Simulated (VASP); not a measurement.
Sc:

```
CELL_PARAMETERS angstrom
3.15084 0.00000 0.00000
-1.57542 2.72871 0.00000
0.00000 0.00000 5.96187
ATOMIC_POSITIONS crystal
Sc 0.00000 0.00000 0.24522
Sc 0.00000 0.00000 0.75478
```

The cell was generated, and may not be a known phase.

```yaml
Program: VASP 6.6.1
Task: relaxation of cell and atoms
Functional: PBE
Potentials_or_basis: VASP PAW PBE potentials, release 64 (Sc_sv)
Cutoff: 500 eV
k_mesh: 6 × 6 × 4
Occupations: gaussian, width 0.1 eV
Spin: no spin polarisation
```

At the start: pressure -1.0 GPa; volume 25.63 Å³/atom.

How do energy, volume and symmetry change on relaxing?

Over 6 steps the energy falls by 9.5 meV/atom and the volume is 24.88 Å³/atom (-2.9 %); space group P6/mmm (No. 191, to 0.1 Å) before and after.

The path:
```
step  energy change (eV)  largest force (eV/Å)  pressure (GPa)  volume (Å³)
   1              0.0000                0.1730           -0.99        51.26
   2             -0.0137                0.1363           -0.18        50.08
   3             -0.0167                0.1074            0.43        49.36
   4             -0.0167                0.1029            0.52        49.26
   5             -0.0189                0.0484            0.08        49.67
   6             -0.0190                0.0366            0.00        49.75
```

Final structure:
```cif
data_structure
_symmetry_space_group_name_H-M 'P 1'
_symmetry_Int_Tables_number 1
_cell_length_a 3.1607
_cell_length_b 3.1607
_cell_length_c 5.7508
_cell_angle_alpha 90.000
_cell_angle_beta 90.000
_cell_angle_gamma 120.000
_cell_volume 49.75
loop_
_atom_site_label
_atom_site_type_symbol
_atom_site_fract_x
_atom_site_fract_y
_atom_site_fract_z
_atom_site_occupancy
Sc1 Sc 0.00000 0.00000 0.24919 1
Sc2 Sc 0.00000 0.00000 0.75081 1
```

Caveat: the k points lie up to 0.38 Å⁻¹ apart in the final cell, too coarse for converged energies and pressures of a metal.

Time and hardware: the PBE cell relaxation behind this (2 atoms in its input) took 37 s (wall time) on one MPI rank of Intel Xeon 8481C. Launch command: `mpirun -np 1 vasp_std > vasp.out`. The host was shared, so the time is rough.
